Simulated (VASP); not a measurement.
# Ag (I4/mmm) in VASP: a series of runs

The runs below take Ag through single point, with PBE.

Program: VASP 6.6.1. These are calculated values, not measurements. Logs are shortened: lines on timing, memory, paths and dates and some standing lists are left out, and cuts for length are marked.

## 1. The cell of the first run

The structure is tetragonal, space group I4/mmm (No. 139). Conventional cell: a = 2.933 Å, b = 2.933 Å, c = 3.964 Å, α = 90.00°, β = 90.00°, γ = 90.00°. Ag (site symmetry 4/mmm) has 12 Ag at 2.87 to 2.93 Å within 3.8 Å.

## 2. Single point, PBE (strain +0.015 along x and y, -0.030 along z)

Contents of INCAR:

```
PREC = Accurate ; ENCUT = 520
EDIFF = 1E-7 ; ISMEAR = 0
SIGMA = 0.15 ; LREAL = F
LASPH = T ; NELM = 60
ALGO = Fast ; ISIF = 2
LWAVE = F ; LCHARG = F
GGA = PE ; NBANDS = 12
```

Contents of KPOINTS:

```
Automatic mesh
0
Gamma
  20 20 20
```

Contents of POSCAR:

```
Ag
1.0
    0.0000000000      2.0737465000      1.9818070000
    2.0737465000      0.0000000000      1.9818070000
    2.0737465000      2.0737465000      0.0000000000
Ag
1
Direct
    0.0000000000      0.0000000000      0.0000000000
```

Potentials or basis: VASP PAW PBE potentials, release 64 (Ag).

Launch:

```bash
> cat potpaw_PBE.64/Ag/POTCAR > POTCAR
> mpirun -np 1 vasp_std > vasp.out
```

OUTCAR:

```text
PREC = Accurate
   ENCUT = 520
   EDIFF = 1E-7
   ISMEAR = 0
   LREAL = F
   LASPH = T
   NELM = 60
   ISIF = 2
   GGA = PE

 ion  position               nearest neighbor table
   1  0.000  0.000  0.000-

  LATTYP: Found a body centered tetragonal cell.
 ALAT       =     2.9327204252
 C/A-ratio  =     1.3515144389

  Lattice vectors:

 A1 = (   0.0000000000,  -2.0737465000,  -1.9818070000)
 A2 = (   0.0000000000,   2.0737465000,  -1.9818070000)
 A3 = (   2.0737465000,   0.0000000000,   1.9818070000)

Analysis of symmetry for initial positions (statically):
=====================================================================
 Subroutine PRICEL returns:
 Original cell was already a primitive cell.

 Routine SETGRP: Setting up the symmetry group for a
 body centered tetragonal supercell.

 Subroutine GETGRP returns: Found 16 space group operations
 (whereof 16 operations were pure point group operations)
 out of a pool of 16 trial point group operations.

The static configuration has the point symmetry D_4h.

Analysis of symmetry for dynamics (positions and initial velocities):
=====================================================================
 Subroutine PRICEL returns:
 Original cell was already a primitive cell.

 Routine SETGRP: Setting up the symmetry group for a
 body centered tetragonal supercell.

 Subroutine GETGRP returns: Found 16 space group operations
 (whereof 16 operations were pure point group operations)
 out of a pool of 16 trial point group operations.

The dynamic configuration has the point symmetry D_4h.

 Subroutine INISYM returns: Found 16 space group operations
 (whereof 16 operations are pure point group operations),
 and found     1 'primitive' translations

----------------------------------------------------------------------------------------

                                     Primitive cell

  volume of cell :      17.0452

  direct lattice vectors                    reciprocal lattice vectors
     0.000000000  2.073746500  1.981807000    -0.241109509  0.241109509  0.252295001
     2.073746500  0.000000000  1.981807000     0.241109509 -0.241109509  0.252295001
     2.073746500  2.073746500  0.000000000     0.241109509  0.241109509 -0.252295001

  length of vectors
     2.868446188  2.868446188  2.932720425     0.424170200  0.424170200  0.424170200

  position of ions in fractional coordinates (direct lattice)
     0.000000000  0.000000000  0.000000000

  ion indices of the primitive-cell ions
   primitive index   ion index
                 1           1

----------------------------------------------------------------------------------------

 KPOINTS: Automatic mesh

Automatic generation of k-mesh.
 Grid dimensions read from file:
 generate k-points for:   20   20   20

 Generating k-lattice:

  Cartesian coordinates                     Fractional coordinates (reciprocal lattice)
    -0.012055475  0.012055475  0.012614750     0.050000000  0.000000000  0.000000000
     0.012055475 -0.012055475  0.012614750     0.000000000  0.050000000  0.000000000
     0.012055475  0.012055475 -0.012614750    -0.000000000 -0.000000000  0.050000000

  Length of vectors
     0.021208510  0.021208510  0.021208510

  Shift w.r.t. Gamma in fractional coordinates (k-lattice)
     0.000000000  0.000000000  0.000000000

 Subroutine IBZKPT returns following result:
 ===========================================

 Found    641 irreducible k-points:

 Following reciprocal coordinates:
            Coordinates               Weight
  0.000000  0.000000  0.000000      1.000000
  0.050000  0.000000  0.000000      8.000000
  0.100000 -0.000000  0.000000      8.000000
  0.150000 -0.000000  0.000000      8.000000
  0.200000 -0.000000  0.000000      8.000000
  0.250000 -0.000000  0.000000      8.000000
[... 16 lines left out ...]
 -0.400000  0.050000  0.000000      8.000000
 -0.350000  0.050000  0.000000      8.000000
 [... further k-points ...]
   k-points           NKPTS =    641   k-points in BZ     NKDIM =    641   number of bands    NBANDS=     12
   number of dos      NEDOS =    301   number of ions     NIONS =      1
   total plane-waves  NPLWV =  13824
   dimension x,y,z NGX =    24 NGY =   24 NGZ =   24
   dimension x,y,z NGXF=    48 NGYF=   48 NGZF=   48
   ions per type =               1
   NGX,Y,Z   is equivalent  to a cutoff of  13.91, 13.91, 13.60 a.u.
   NGXF,Y,Z  is equivalent  to a cutoff of  27.82, 27.82, 27.21 a.u.
 SYSTEM =  unknown system
   PREC   = accura    normal or accurate (medium, high low for compatibility)
   ISTART =      0    job   : 0-new  1-cont  2-samecut
   ICHARG =      2    charge: 1-file 2-atom 10-const
   ISPIN  =      1    spin polarized calculation?
   LNONCOLLINEAR =      F non collinear calculations
   LSORBIT =      F    spin-orbit coupling
   LASPH  =      T    aspherical Exc in radial PAW
   ENCUT  =  520.0 eV  38.22 Ry    6.18 a.u.   5.33  5.33  5.45*2*pi/ulx,y,z
   NELM   =     60;   NELMIN=  2; NELMDL= -5     # of ELM steps
   EDIFF  = 0.1E-06   stopping-criterion for ELM
   LREAL  =      F    real-space projection
   EDIFFG = 0.1E-05   stopping-criterion for IOM
   NSW    =      0    number of steps for IOM
   IBRION =     -1    ionic relax: 0-MD 1-quasi-New 2-CG
   NFREE  =      0    steps in history (QN), initial steepest desc. (CG)
   ISIF   =      2    stress and relaxation
   ISYM   =      2    0-nonsym 1-usesym 2-fastsym
   POTIM  = 0.5000    time-step for ionic-motion
   TEBEG  =    0.0;   TEEND  =   0.0 temperature during run
   PSTRESS=    0.0 pullay stress
   NELECT =      11.0000    total number of electrons
   NUPDOWN=      -1.0000    fix difference up-down
   EMIN   =  10.00;   EMAX   =-10.00  energy-range for DOS
   EFERMI =   0.00;   METHOD = LEGACY
   ISMEAR =     0;   SIGMA  =   0.15  broadening in eV -4-tet -1-fermi 0-gaus
   EFERMI_NEDOS =   21; number of points for ismear=-14 and -15
   IALGO  =     68    algorithm
   IMIX   =      4    mixing-type and parameters
     AMIX     =   0.40;   BMIX     =  1.00
     AMIX_MAG =   1.60;   BMIX_MAG =  1.00
  volume/ion in A,a.u.               =      17.05       115.03
  Fermi-wavevector in a.u.,A,eV,Ry     =   1.414723  2.673439 27.231271  2.001442
  Thomas-Fermi vector in A             =   2.536236
   LORBIT       =      0    0 simple, 1 ext, 2 COOP (PROOUT), +10 PAW based schemes
   GGA     = PE    functional components
   LHFCALC =     F    Hartree Fock is set to
   AEXX    =    0.0000 exact exchange contribution
   IVDW    =     0    specifies the selected vdW correction
   LEPSILON=     F    determine dielectric tensor
   LRPA    =     F    only Hartree local field effects (RPA)
 non-spin polarized calculation
 RMM-DIIS sequential band-by-band and
 Gauss-broadening in eV      SIGMA  =   0.15
  energy-cutoff  :      520.00
  volume of cell :       17.05
 maximum number of plane-waves:       479
 NGX is ok and might be reduce to    24

 number of electron      10.9999999 magnetization

 Free energy of the ion-electron system (eV)
  ---------------------------------------------------
  ext. energy  EPLUGINS =         0.00000000
  ---------------------------------------------------
  free energy    TOTEN  =        -2.70783263 eV

  energy without entropy =       -2.70560934  energy(sigma->0) =       -2.70672098

 E-fermi :   8.4529     XC(G=0): -12.2114

 val. band max:        8.4248054843   @ k =   0.4500   0.2500   0.0000
 cond. band min:       8.4532312992   @ k =  -0.3000   0.2000   0.1500
 fundamental gap:      0.0284258149
 Fermi energy:         8.4528800257

 k-point     1 :       0.0000    0.0000    0.0000
  band No.  band energies     occupation
      1       0.6649      2.00000
      2       3.5414      2.00000
      3       3.5414      2.00000
      4       3.8128      2.00000
      5       4.5117      2.00000
      6       4.7965      2.00000
      7      24.4914      0.00000
      8      27.8386      0.00000
      9      27.8386      0.00000
     10      28.4617      0.00000
     11      32.8464      0.00000
     12      33.6478      0.00000

 k-point     2 :       0.0500    0.0000    0.0000
  band No.  band energies     occupation
      1       0.7434      2.00000
      2       3.5382      2.00000
      3       3.5635      2.00000
      4       3.8189      2.00000
      5       4.5063      2.00000
      6       4.7851      2.00000
      7      24.5101      0.00000
      8      27.2885      0.00000
      9      27.8745      0.00000
     10      28.3379      0.00000
     11      32.9625      0.00000
     12      33.6866      0.00000

 k-point     3 :       0.1000   -0.0000    0.0000
  band No.  band energies     occupation
      1       0.9724      2.00000
      2       3.5219      2.00000
      3       3.6214      2.00000
      4       3.8478      2.00000
      5       4.4983      2.00000
      6       4.7569      2.00000
      7      24.3854      0.00000
      8      26.0331      0.00000
      9      27.9668      0.00000
     10      28.3630      0.00000
     11      32.2012      0.00000
     12      33.5282      0.00000
[... 286 lines left out ...]
 k-point    23 :      -0.4000    0.0500    0.0000
  band No.  band energies     occupation
      1       2.1267      2.00000
      2       3.5411      2.00000
      3       3.7523      2.00000
      4       5.1711      2.00000
      5       5.3291      2.00000
      6       7.0524      2.00000
      7      13.6827      0.00000
      8      23.8404      0.00000
      9      26.1512      0.00000
     10      26.3270      0.00000
     11      30.8819      0.00000
     12      31.7309      0.00000

 k-point    24 :      -0.3500    0.0500    0.0000
  band No.  band energies     occupation
      1       2.1793      2.00000
      2       3.5939      2.00000
      3       3.8079      2.00000
      4       4.9645      2.00000
      5       5.1302      2.00000
      6       6.0696      2.00000
      7      15.3390      0.00000
      8      24.1415      0.00000
      9      26.2588      0.00000
     10      27.1154      0.00000
     11      30.6920      0.00000
     12      31.4392      0.00000

 [... further k-points ...]

------------------------ aborting loop because EDIFF is reached ----------------------------------------

  FORCE on cell =-STRESS in cart. coord.  units (eV):
  Direction    XX          YY          ZZ          XY          YZ          ZX
  --------------------------------------------------------------------------------------
  -------------------------------------------------------------------------------------
  Total        0.4427985      0.4427985      0.6147520      0.0000000     -0.0000000     -0.0000000
  in kB       41.6211431     41.6211431     57.7840304      0.0000000     -0.0000000     -0.0000000
  external PRESSURE =      47.0087722 kB  Pullay stress =       0.0000000 kB

 VOLUME and BASIS-vectors are now :
 -----------------------------------------------------------------------------
  energy-cutoff  :      520.00
  volume of cell :       17.05
      direct lattice vectors                 reciprocal lattice vectors
     0.000000000  2.073746500  1.981807000    -0.241109509  0.241109509  0.252295001
     2.073746500  0.000000000  1.981807000     0.241109509 -0.241109509  0.252295001
     2.073746500  2.073746500  0.000000000     0.241109509  0.241109509 -0.252295001

 POSITION                                       TOTAL-FORCE (eV/Angst)
 -----------------------------------------------------------------------------------
      0.00000      0.00000      0.00000         0.000000      0.000000      0.000000
 -----------------------------------------------------------------------------------
    total drift:                               -0.000000      0.000000      0.000000

  FREE ENERGIE OF THE ION-ELECTRON SYSTEM (eV)
  ---------------------------------------------------
  free  energy   TOTEN  =        -2.7078326299 eV

  energy  without entropy=       -2.7056093384  energy(sigma->0) =       -2.70672098
```

Wall time 44 s (1 thread of Intel Xeon 6975P-C (Granite Rapids), shared host); peak memory 0.24 GiB.

Results:

```
Free energy            : -2.7078 eV
Pressure               : 4.7 GPa
Band gap on the k mesh : zero (an odd number of electrons rules out a gap without spin polarisation)
```

Levels at points of the mesh, in eV from the Fermi level:
| k point | band 2 | band 3 | band 4 | band 5 | band 6 | band 7 | band 8 | band 9 | band 10 | band 11 |
| --- | --- | --- | --- | --- | --- | --- | --- | --- | --- | --- |
| (0.00, 0.00, 0.00) | -4.91 | -4.91 | -4.64 | -3.94 | -3.66 | 16.04 | 19.39 | 19.39 | 20.01 | 24.39 |
| (0.50, 0.00, 0.00) | -4.98 | -4.71 | -3.06 | -2.93 | -0.41 | 3.60 | 15.13 | 17.34 | 18.53 | 22.39 |
| (0.50, 0.50, 0.00) | -6.32 | -3.03 | -2.77 | -2.77 | 2.13 | 7.49 | 10.11 | 10.11 | 16.66 | 16.70 |
| (0.50, 0.00, 0.50) | -6.32 | -3.03 | -2.90 | -2.70 | 1.33 | 6.36 | 10.90 | 10.98 | 17.44 | 17.54 |

Caveat: the cell differs from its parent crystal (strain +0.015 along x and y, -0.030 along z); the cell stands under pressure.

(Continued in part 2 of 2.)

The gap in the log of VASP goes by the Fermi energy; the results here count the filled bands.